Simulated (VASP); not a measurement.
# Pd (Fm-3m) in VASP: single point with PBE

Aim: the single point of Pd with PBE.

All numbers are computed with VASP 6.6.1; they aren't measurements. Logs are shortened: lines on timing, memory, paths and dates and some standing lists are left out, and cuts for length are marked.

## Step 1: The cell of the first run

Symmetry: Fm-3m, No. 225, cubic system. Conventional cell: a = 3.953 Å, b = 3.953 Å, c = 3.953 Å, α = 90.00°, β = 90.00°, γ = 90.00°. Pd (site symmetry m-3m) has 12 Pd at 2.80 Å within 3.7 Å.

## Step 2: Single point, PBE (15.44 Å³/atom)

Input file INCAR:

```
SYSTEM = Pd
PREC = Accurate
ENCUT = 500
EDIFF = 1E-6
ISMEAR = 0
SIGMA = 0.05
LREAL = .FALSE.
LASPH = .TRUE.
NELM = 120
ALGO = Normal
ISIF = 2
LWAVE = .FALSE.
LCHARG = .TRUE.
GGA = PE
LELF = .TRUE.
LVHAR = .TRUE.
NBANDS = 11
GGA_COMPAT = .FALSE.
```

Input file KPOINTS:

```
Automatic mesh
0
G
  18 18 18
  0 0 0
```

Input file POSCAR:

```
Pd
1.0
    0.0000000000      1.9765379942      1.9765379942
    1.9765379942      0.0000000000      1.9765379942
    1.9765379942      1.9765379942      0.0000000000
Pd
1
Direct
    0.0000000000      0.0000000000      0.0000000000
```

Potentials or basis: VASP PAW PBE potentials, release 64 (Pd).

Run with:

```bash
> cat potpaw_PBE.64/Pd/POTCAR > POTCAR
> mpirun -np 1 vasp_std > vasp.out
```

OUTCAR:

```text
SYSTEM = Pd
   PREC = Accurate
   ENCUT = 500
   EDIFF = 1E-6
   ISMEAR = 0
   LREAL = .FALSE.
   LASPH = .TRUE.
   NELM = 120
   ISIF = 2
   GGA = PE

 ion  position               nearest neighbor table
   1  0.000  0.000  0.000-

  LATTYP: Found a face centered cubic cell.
 ALAT       =     3.9530759884

  Lattice vectors:

 A1 = (   0.0000000000,   1.9765379942,   1.9765379942)
 A2 = (   1.9765379942,   0.0000000000,   1.9765379942)
 A3 = (   1.9765379942,   1.9765379942,   0.0000000000)

Analysis of symmetry for initial positions (statically):
=====================================================================
 Subroutine PRICEL returns:
 Original cell was already a primitive cell.

 Routine SETGRP: Setting up the symmetry group for a
 face centered cubic supercell.

 Subroutine GETGRP returns: Found 48 space group operations
 (whereof 48 operations were pure point group operations)
 out of a pool of 48 trial point group operations.

The static configuration has the point symmetry O_h .

Analysis of symmetry for dynamics (positions and initial velocities):
=====================================================================
 Subroutine PRICEL returns:
 Original cell was already a primitive cell.

 Routine SETGRP: Setting up the symmetry group for a
 face centered cubic supercell.

 Subroutine GETGRP returns: Found 48 space group operations
 (whereof 48 operations were pure point group operations)
 out of a pool of 48 trial point group operations.

The dynamic configuration has the point symmetry O_h .

 Subroutine INISYM returns: Found 48 space group operations
 (whereof 48 operations are pure point group operations),
 and found     1 'primitive' translations

----------------------------------------------------------------------------------------

                                     Primitive cell

  volume of cell :      15.4435

  direct lattice vectors                    reciprocal lattice vectors
     0.000000000  1.976537994  1.976537994    -0.252967563  0.252967563  0.252967563
     1.976537994  0.000000000  1.976537994     0.252967563 -0.252967563  0.252967563
     1.976537994  1.976537994  0.000000000     0.252967563  0.252967563 -0.252967563

  length of vectors
     2.795246838  2.795246838  2.795246838     0.438152672  0.438152672  0.438152672

  position of ions in fractional coordinates (direct lattice)
     0.000000000  0.000000000  0.000000000

  ion indices of the primitive-cell ions
   primitive index   ion index
                 1           1

----------------------------------------------------------------------------------------

 KPOINTS: Automatic mesh

Automatic generation of k-mesh.
 Grid dimensions read from file:
 generate k-points for:   18   18   18

 Generating k-lattice:

  Cartesian coordinates                     Fractional coordinates (reciprocal lattice)
    -0.014053754  0.014053754  0.014053754     0.055555556  0.000000000  0.000000000
     0.014053754 -0.014053754  0.014053754     0.000000000  0.055555556  0.000000000
     0.014053754  0.014053754 -0.014053754     0.000000000  0.000000000  0.055555556

  Length of vectors
     0.024341815  0.024341815  0.024341815

  Shift w.r.t. Gamma in fractional coordinates (k-lattice)
     0.000000000  0.000000000  0.000000000

 Subroutine IBZKPT returns following result:
 ===========================================

 Found    195 irreducible k-points:

 Following reciprocal coordinates:
            Coordinates               Weight
  0.000000  0.000000  0.000000      1.000000
  0.055556  0.000000  0.000000      8.000000
  0.111111  0.000000  0.000000      8.000000
  0.166667  0.000000  0.000000      8.000000
  0.222222  0.000000  0.000000      8.000000
  0.277778  0.000000  0.000000      8.000000
[... 16 lines left out ...]
 -0.277778  0.055556  0.000000     24.000000
 -0.222222  0.055556  0.000000     24.000000
 [... further k-points ...]
   k-points           NKPTS =    195   k-points in BZ     NKDIM =    195   number of bands    NBANDS=     11
   number of dos      NEDOS =    301   number of ions     NIONS =      1
   total plane-waves  NPLWV =   8000
   dimension x,y,z NGX =    20 NGY =   20 NGZ =   20
   dimension x,y,z NGXF=    40 NGYF=   40 NGZF=   40
   ions per type =               1
   NGX,Y,Z   is equivalent  to a cutoff of  11.89, 11.89, 11.89 a.u.
   NGXF,Y,Z  is equivalent  to a cutoff of  23.79, 23.79, 23.79 a.u.
 SYSTEM =  Pd
   PREC   = accura    normal or accurate (medium, high low for compatibility)
   ISTART =      0    job   : 0-new  1-cont  2-samecut
   ICHARG =      2    charge: 1-file 2-atom 10-const
   ISPIN  =      1    spin polarized calculation?
   LNONCOLLINEAR =      F non collinear calculations
   LSORBIT =      F    spin-orbit coupling
   LASPH  =      T    aspherical Exc in radial PAW
   ENCUT  =  500.0 eV  36.75 Ry    6.06 a.u.   5.10  5.10  5.10*2*pi/ulx,y,z
   NELM   =    120;   NELMIN=  2; NELMDL= -5     # of ELM steps
   EDIFF  = 0.1E-05   stopping-criterion for ELM
   LREAL  =      F    real-space projection
   EDIFFG = 0.1E-04   stopping-criterion for IOM
   NSW    =      0    number of steps for IOM
   IBRION =     -1    ionic relax: 0-MD 1-quasi-New 2-CG
   NFREE  =      0    steps in history (QN), initial steepest desc. (CG)
   ISIF   =      2    stress and relaxation
   ISYM   =      2    0-nonsym 1-usesym 2-fastsym
   POTIM  = 0.5000    time-step for ionic-motion
   TEBEG  =    0.0;   TEEND  =   0.0 temperature during run
   PSTRESS=    0.0 pullay stress
   NELECT =      10.0000    total number of electrons
   NUPDOWN=      -1.0000    fix difference up-down
   EMIN   =  10.00;   EMAX   =-10.00  energy-range for DOS
   EFERMI =   0.00;   METHOD = LEGACY
   ISMEAR =     0;   SIGMA  =   0.05  broadening in eV -4-tet -1-fermi 0-gaus
   EFERMI_NEDOS =   21; number of points for ismear=-14 and -15
   IALGO  =     38    algorithm
   IMIX   =      4    mixing-type and parameters
     AMIX     =   0.40;   BMIX     =  1.00
     AMIX_MAG =   1.60;   BMIX_MAG =  1.00
  volume/ion in A,a.u.               =      15.44       104.22
  Fermi-wavevector in a.u.,A,eV,Ry     =   1.416314  2.676446 27.292558  2.005946
  Thomas-Fermi vector in A             =   2.537662
   LORBIT       =      0    0 simple, 1 ext, 2 COOP (PROOUT), +10 PAW based schemes
   GGA     = PE    functional components
   LHFCALC =     F    Hartree Fock is set to
   AEXX    =    0.0000 exact exchange contribution
   IVDW    =     0    specifies the selected vdW correction
   LEPSILON=     F    determine dielectric tensor
   LRPA    =     F    only Hartree local field effects (RPA)
 non-spin polarized calculation
 Gauss-broadening in eV      SIGMA  =   0.05
  energy-cutoff  :      500.00
  volume of cell :       15.44
 maximum number of plane-waves:       403
   NGX = 11   NGY = 11   NGZ = 11

 number of electron      10.0000000 magnetization

 number of electron       9.9999996 magnetization

 Free energy of the ion-electron system (eV)
  ---------------------------------------------------
  ext. energy  EPLUGINS =         0.00000000
  ---------------------------------------------------
  free energy    TOTEN  =        -5.22034162 eV

  energy without entropy =       -5.21686280  energy(sigma->0) =       -5.21860221

 E-fermi :   9.0168     XC(G=0): -12.8998

 val. band max:        9.0146966227   @ k =   0.5000   0.1111   0.0000
 cond. band min:       9.0168052511   @ k =   0.4444   0.1667   0.0000
 fundamental gap:      0.0021086284
 Fermi energy:         9.0167578744

 k-point     1 :       0.0000    0.0000    0.0000
  band No.  band energies     occupation
      1       2.2372      2.00000
      2       6.3890      2.00000
      3       6.3890      2.00000
      4       6.3890      2.00000
      5       7.8832      2.00000
      6       7.8832      2.00000
      7      26.1863      0.00000
      8      30.7035      0.00000
      9      30.7035      0.00000
     10      30.7035      0.00000
     11      35.3535      0.00000

 k-point     2 :       0.0556    0.0000    0.0000
  band No.  band energies     occupation
      1       2.3453      2.00000
      2       6.3520      2.00000
      3       6.4256      2.00000
      4       6.4256      2.00000
      5       7.8659      2.00000
      6       7.8659      2.00000
      7      26.2909      0.00000
      8      29.9425      0.00000
      9      30.8181      0.00000
     10      30.8181      0.00000
     11      35.4921      0.00000

 k-point     3 :       0.1111    0.0000    0.0000
  band No.  band energies     occupation
      1       2.6580      2.00000
      2       6.2600      2.00000
      3       6.5213      2.00000
      4       6.5213      2.00000
      5       7.8300      2.00000
      6       7.8300      2.00000
      7      26.4962      0.00000
      8      28.4246      0.00000
      9      31.1404      0.00000
     10      31.1404      0.00000
     11      35.8545      0.00000

 k-point     4 :       0.1667    0.0000    0.0000
  band No.  band energies     occupation
      1       3.1321      2.00000
      2       6.1742      2.00000
      3       6.6285      2.00000
      4       6.6285      2.00000
      5       7.8260      2.00000
      6       7.8260      2.00000
      7      25.9621      0.00000
      8      27.4050      0.00000
      9      31.5953      0.00000
     10      31.5953      0.00000
     11      34.7603      0.00000
[... 239 lines left out ...]
 k-point    22 :      -0.3333    0.0556    0.0000
  band No.  band energies     occupation
      1       4.2434      2.00000
      2       6.4712      2.00000
      3       6.5479      2.00000
      4       7.4791      2.00000
      5       8.3730      2.00000
      6       9.0673      0.15302
      7      19.4982      0.00000
      8      26.2380      0.00000
      9      29.6137      0.00000
     10      31.6533      0.00000
     11      34.6399      0.00000

 k-point    23 :      -0.2778    0.0556    0.0000
  band No.  band energies     occupation
      1       4.1897      2.00000
      2       6.5289      2.00000
      3       6.6517      2.00000
      4       6.7471      2.00000
      5       8.0443      2.00000
      6       8.6082      2.00000
      7      21.5226      0.00000
      8      26.7091      0.00000
      9      30.2082      0.00000
     10      33.0260      0.00000
     11      33.7387      0.00000

 k-point    24 :      -0.2222    0.0556    0.0000
  band No.  band energies     occupation
      1       3.9001      2.00000
      2       6.1871      2.00000
      3       6.6940      2.00000
      4       6.7246      2.00000
      5       7.7773      2.00000
      6       8.2641      2.00000
      7      23.5720      0.00000
      8      27.0991      0.00000
      9      30.6846      0.00000
     10      33.1723      0.00000
     11      33.4618      0.00000

 [... further k-points ...]

------------------------ aborting loop because EDIFF is reached ----------------------------------------

  FORCE on cell =-STRESS in cart. coord.  units (eV):
  Direction    XX          YY          ZZ          XY          YZ          ZX
  --------------------------------------------------------------------------------------
  -------------------------------------------------------------------------------------
  Total       -0.1590032     -0.1590032     -0.1590032      0.0000000      0.0000000     -0.0000000
  in kB      -16.4957096    -16.4957096    -16.4957096      0.0000000      0.0000000     -0.0000000
  external PRESSURE =     -16.4957096 kB  Pullay stress =       0.0000000 kB

 VOLUME and BASIS-vectors are now :
 -----------------------------------------------------------------------------
  energy-cutoff  :      500.00
  volume of cell :       15.44
      direct lattice vectors                 reciprocal lattice vectors
     0.000000000  1.976537994  1.976537994    -0.252967563  0.252967563  0.252967563
     1.976537994  0.000000000  1.976537994     0.252967563 -0.252967563  0.252967563
     1.976537994  1.976537994  0.000000000     0.252967563  0.252967563 -0.252967563

 POSITION                                       TOTAL-FORCE (eV/Angst)
 -----------------------------------------------------------------------------------
      0.00000      0.00000      0.00000         0.000000      0.000000      0.000000
 -----------------------------------------------------------------------------------
    total drift:                                0.000000      0.000000      0.000000

  FREE ENERGIE OF THE ION-ELECTRON SYSTEM (eV)
  ---------------------------------------------------
  free  energy   TOTEN  =        -5.2203416194 eV

  energy  without entropy=       -5.2168628020  energy(sigma->0) =       -5.21860221
```

It took 16 s on 1 thread of Intel Xeon 8481C, shared host; peak memory 0.15 GiB.

What came out:

```
Free energy            : -5.2203 eV
Pressure               : -1.6 GPa
Band gap on the k mesh : zero (bands 5 and 6 overlap by 1.46 eV)
```
